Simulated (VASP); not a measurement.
# Ru6F in VASP: notebook, part 2 of 2

VASP 6.6.1. Earlier steps stand in the parts before.

## (4) Single point, PBE

Input file INCAR:

```
  PREC = Accurate
  ENCUT = 520
  EDIFF = 1E-7
  ISMEAR = 0
  SIGMA = 0.1
  LREAL = False
  LASPH = True
  NELM = 100
  ALGO = Normal
  ISIF = 2
  LWAVE = False
  LCHARG = False
  LDIPOL = True
  IDIPOL = 3
  DIPOL = 0.5 0.5 0.349
  GGA = PE
  NBANDS = 54
```

Input file KPOINTS:

```
Automatic mesh
0
Gamma
  10 6 1
```

Input file POSCAR:

```
Ru6F
1.0
    2.7197977462      0.0000000000      0.0000000000
    0.0000000000      4.2966597640      0.0000000000
    0.0000000000      0.0000000000     20.8383397922
Ru F
6 1
Direct
    0.0000000000      0.7500000000      0.1919538716
    0.5000000000      0.2500000000      0.2296314404
    0.5000000000      0.7500000000      0.3049865779
    0.0000000000      0.2500000000      0.3407382308
    0.0000000000      0.7500000000      0.4168575090
    0.5000000000      0.2500000000      0.4481326193
    0.5000000000      0.6500000000      0.5097193329
```

Potentials or basis: VASP PAW PBE potentials, release 64 (Ru_pv, F).

On the command line:

```
cat potpaw_PBE.64/Ru_pv/POTCAR potpaw_PBE.64/F/POTCAR > POTCAR
mpirun -np 1 vasp_std > vasp.out
```

OUTCAR:

```text
PREC = Accurate
   ENCUT = 520
   EDIFF = 1E-7
   ISMEAR = 0
   LREAL = False
   LASPH = True
   NELM = 100
   ISIF = 2
   GGA = PE

 ion  position               nearest neighbor table
   1  0.000  0.750  0.192-   2 2.66   2 2.66   2 2.66   2 2.66   3 2.72   3 2.72
   2  0.500  0.250  0.230-   3 2.66   3 2.66   1 2.66   1 2.66   1 2.66   1 2.66   4 2.69   4 2.69

   3  0.500  0.750  0.305-   4 2.65   4 2.65   4 2.65   4 2.65   2 2.66   2 2.66   5 2.70   5 2.70
                             1 2.72   1 2.72
   4  0.000  0.250  0.341-   6 2.62   6 2.62   3 2.65   3 2.65   3 2.65   3 2.65   5 2.67   5 2.67
                             2 2.69   2 2.69
   5  0.000  0.750  0.417-   7 2.40   7 2.40   6 2.62   6 2.62   6 2.62   6 2.62   4 2.67   4 2.67
                             3 2.70   3 2.70
   6  0.500  0.250  0.448-   7 2.14   4 2.62   4 2.62   5 2.62   5 2.62   5 2.62   5 2.62
   7  0.500  0.650  0.510-   6 2.14   5 2.40   5 2.40

  LATTYP: Found a simple orthorhombic cell.
 ALAT       =     2.7197977462
 B/A-ratio  =     1.5797717937
 C/A-ratio  =     7.6617240460

  Lattice vectors:

 A1 = (   2.7197977462,   0.0000000000,   0.0000000000)
 A2 = (   0.0000000000,   4.2966597640,   0.0000000000)
 A3 = (   0.0000000000,   0.0000000000,  20.8383397922)

Analysis of symmetry for initial positions (statically):
=====================================================================
 Subroutine PRICEL returns:
 Original cell was already a primitive cell.

 Routine SETGRP: Setting up the symmetry group for a
 simple orthorhombic supercell.

 Subroutine GETGRP returns: Found  2 space group operations
 (whereof  2 operations were pure point group operations)
 out of a pool of  8 trial point group operations.

The static configuration has the point symmetry C_1h.

Analysis of symmetry for dynamics (positions and initial velocities):
=====================================================================
 Subroutine PRICEL returns:
 Original cell was already a primitive cell.

 Routine SETGRP: Setting up the symmetry group for a
 simple orthorhombic supercell.

 Subroutine GETGRP returns: Found  2 space group operations
 (whereof  2 operations were pure point group operations)
[... 145 lines left out ...]
  volume of cell :      243.52
 maximum number of plane-waves:      6614
   NGX = 11   NGY = 15   NGZ = 77

 dipolmoment           0.000000      0.000000     -0.061438 electrons x Angstroem

 number of electron      91.0000045 magnetization

 dipolmoment           0.000000      0.000000      0.091389 electrons x Angstroem

 Free energy of the ion-electron system (eV)
  ---------------------------------------------------
  ext. energy  EPLUGINS =         0.00000000
  ---------------------------------------------------
  free energy    TOTEN  =       -55.45813514 eV

  energy without entropy =      -55.41042291  energy(sigma->0) =      -55.43427902

 E-fermi :   1.0134     XC(G=0):  -5.9607

 val. band max:        1.0113424235   @ k =   0.5000   0.0000   0.0000
 cond. band min:       1.0231761391   @ k =   0.1000   0.3333   0.0000
 fundamental gap:      0.0118337156
 Fermi energy:         1.0133837760

 k-point     1 :       0.0000    0.0000    0.0000
  band No.  band energies     occupation
      1     -42.7088      2.00000
      2     -42.4903      2.00000
      3     -42.4383      2.00000
      4     -42.3002      2.00000
      5     -42.1449      2.00000
      6     -42.0694      2.00000
[... 1357 lines left out ...]
     53       4.2669      0.00000
     54       4.5806      0.00000

------------------------ aborting loop because EDIFF is reached ----------------------------------------

 vacuum level on the upper side and lower side of the slab       (xc-potential included)         0.679        -0.701

  FORCE on cell =-STRESS in cart. coord.  units (eV):
  Direction    XX          YY          ZZ          XY          YZ          ZX
  --------------------------------------------------------------------------------------
  -------------------------------------------------------------------------------------
  Total       -2.6674881     -3.2873113     -1.4492758      0.0000000     -1.1284385      0.0000000
  in kB      -17.5502124    -21.6282175     -9.5352250      0.0000000     -7.4243389      0.0000000
  external PRESSURE =     -16.2378850 kB  Pullay stress =       0.0000000 kB

 VOLUME and BASIS-vectors are now :
 -----------------------------------------------------------------------------
  energy-cutoff  :      520.00
  volume of cell :      243.52
      direct lattice vectors                 reciprocal lattice vectors
     2.719797746  0.000000000  0.000000000     0.367674398  0.000000000  0.000000000
     0.000000000  4.296659764  0.000000000     0.000000000  0.232738931  0.000000000
     0.000000000  0.000000000 20.838339792     0.000000000  0.000000000  0.047988468

 POSITION                                       TOTAL-FORCE (eV/Angst)
 -----------------------------------------------------------------------------------
      0.00000      3.22249      4.00000         0.000000     -0.008985      0.892970
      1.35990      1.07416      4.78514         0.000000     -0.018374     -0.551332
      1.35990      3.22249      6.35541         0.000000      0.039777      0.112096
      0.00000      1.07416      7.10042         0.000000      0.051618     -0.276651
      0.00000      3.22249      8.68662         0.000000      0.498032     -0.918674
      1.35990      1.07416      9.33834         0.000000     -0.013473      0.709811
      1.35990      2.79283     10.62170         0.000000     -0.548595      0.031780
 -----------------------------------------------------------------------------------
    total drift:                               -0.000000     -0.000464      0.000399

  FREE ENERGIE OF THE ION-ELECTRON SYSTEM (eV)
  ---------------------------------------------------
  free  energy   TOTEN  =       -55.4581351407 eV

  energy  without entropy=      -55.4104229086  energy(sigma->0) =      -55.43427902

 vacuum level on the upper side and lower side of the slab         7.138         5.690
```

OSZICAR:

```text
N       E                     dE             d eps       ncg     rms          rms(c)
DAV:   1     0.950553671478E+03    0.95055E+03   -0.56459E+04  3368   0.158E+03
DAV:   2    -0.145300889596E+02   -0.96508E+03   -0.93593E+03  2820   0.463E+02
DAV:   3    -0.586298035839E+02   -0.44100E+02   -0.42453E+02  3450   0.885E+01
[... 25 lines left out ...]
DAV:  29    -0.554581325037E+02   -0.35987E-05   -0.11321E-07  1598   0.119E-03    0.824E-04
DAV:  30    -0.554581343618E+02   -0.18581E-05   -0.44458E-08  1520   0.738E-04    0.340E-04
DAV:  31    -0.554581349068E+02   -0.54497E-06   -0.12737E-08  1376   0.387E-04    0.148E-04
DAV:  32    -0.554581351051E+02   -0.19834E-06   -0.74863E-09  1358   0.308E-04    0.841E-05
DAV:  33    -0.554581351407E+02   -0.35587E-07   -0.22452E-09  1356   0.161E-04
   1 F= -.55458135E+02 E0= -.55434279E+02  d E =-.477122E-01
```

stdout:

```text
POSCAR found type information on POSCAR RuF
 POSCAR found :  2 types and       7 ions
 scaLAPACK will be used
 LDA part: xc-table for (Slater+PW92), standard interpolation
 POSCAR, INCAR and KPOINTS ok, starting setup
 FFT: planning ... GRIDC
 FFT: planning ... GRID_SOFT
 FFT: planning ... GRID
 WAVECAR not read
 entering main loop
```

Wall time 5.3 min (1 thread of Intel Xeon 6975P-C (Granite Rapids), shared host); peak memory 0.44 GiB.

What came out:

| Item | Value |
| --- | --- |
| Free energy | -55.4581 eV |
| Largest force | 1.045 eV/Å |
| Band gap on the k mesh | zero (an odd number of electrons rules out a gap without spin polarisation) |

Forces in eV/Å, atoms in the order of the input:
```
Ru   0.000 -0.009  0.893
Ru   0.000 -0.018 -0.551
Ru   0.000  0.040  0.112
Ru   0.000  0.052 -0.277
Ru   0.000  0.498 -0.919
Ru   0.000 -0.013  0.710
F    0.000 -0.549  0.032
```

## (5) The runs side by side

```csv
cell,gap on the mesh (eV),largest force (eV/Å)
"as given, atomic positions A",none,1.17
"as given, atomic positions B",none,1.08
"as given, atomic positions C",none,1.04
```

Alike in all rows: task single point; level PBE; potentials or basis VASP PAW PBE potentials, release 64 (Ru_pv, F); no spin polarisation; k mesh 10 × 6 × 1; cutoff (eV) 520; smearing gaussian 0.1 eV.

Total energies depend on the potentials used, so only differences within one code and one set of settings carry meaning.

The gap in the log of VASP goes by the Fermi energy; the results here count the filled bands.